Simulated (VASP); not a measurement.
Set up this calculation in VASP 6.6.1, as the native input.

| Quantity | Value |
| --- | --- |
| Task | single point |
| Functional | PBE |
| Dispersion | D3(BJ) |
| Potentials or basis | VASP PAW PBE potentials, release 64 (O) |
| Cutoff | 520 eV |
| k mesh | 1 × 1 × 1 |
| Occupations | gaussian, width 0.005 eV |
| Spin | collinear spin, ferromagnetic start |
| Starting moments | [1.1, 1.1] μB |
| Dipole correction | no |
| Further INCAR settings | ALGO = Normal; EDIFF = 1e-06; NBANDS = 17; NELMDL = -8 |

The structure of O2 lies in POSCAR:

```
O
1.0
   11.6260970939      0.0000000000      0.0000000000
    0.0000000000     12.1260970939      0.0000000000
    0.0000000000      0.0000000000     12.6260970939
O
2
Direct
    0.5542115383      0.5233080067      0.5063545629
    0.4561228317      0.4905490033      0.4936489071
```

These files were run (other wordings do the same):

INCAR

```
SYSTEM = O
PREC = Accurate
ENCUT = 520
EDIFF = 1E-6
ISMEAR = 0
SIGMA = 0.005
LREAL = .False.
LASPH = .True.
NELM = 200
ALGO = Normal
ISIF = 2
LWAVE = .False.
LCHARG = .False.
ISPIN = 2
MAGMOM = 1.1 1.1
LORBIT = 11
GGA = PE
IVDW = 12
NBANDS = 17
GGA_COMPAT = .False.
NELMDL = -8
```

KPOINTS

```
Automatic mesh
0
Gamma
  1 1 1
  0 0 0
```

Potentials or basis: VASP PAW PBE potentials, release 64 (O).

Launch:

```bash
$ cat potpaw_PBE.64/O/POTCAR > POTCAR
$ mpirun -np 1 vasp_gam > vasp.out
```

It gave:

| Item | Value |
| --- | --- |
| Largest force | 1.143 eV/Å |
| Gap between the frontier levels | 2.31 eV |
| Net moment | 2.00 μB per cell |
| Site moments | O +0.81 μB |
| Valence electrons inside the program's atomic spheres | O 4.91 |
| Dispersion energy per atom | -0.004 eV |

Caveat: the standard files for N, O and F lose accuracy on very short bonds.

Run time: 5.5 min on 1 thread of Intel Xeon 8481C, with other jobs on the host, peak memory 1.7 GiB.
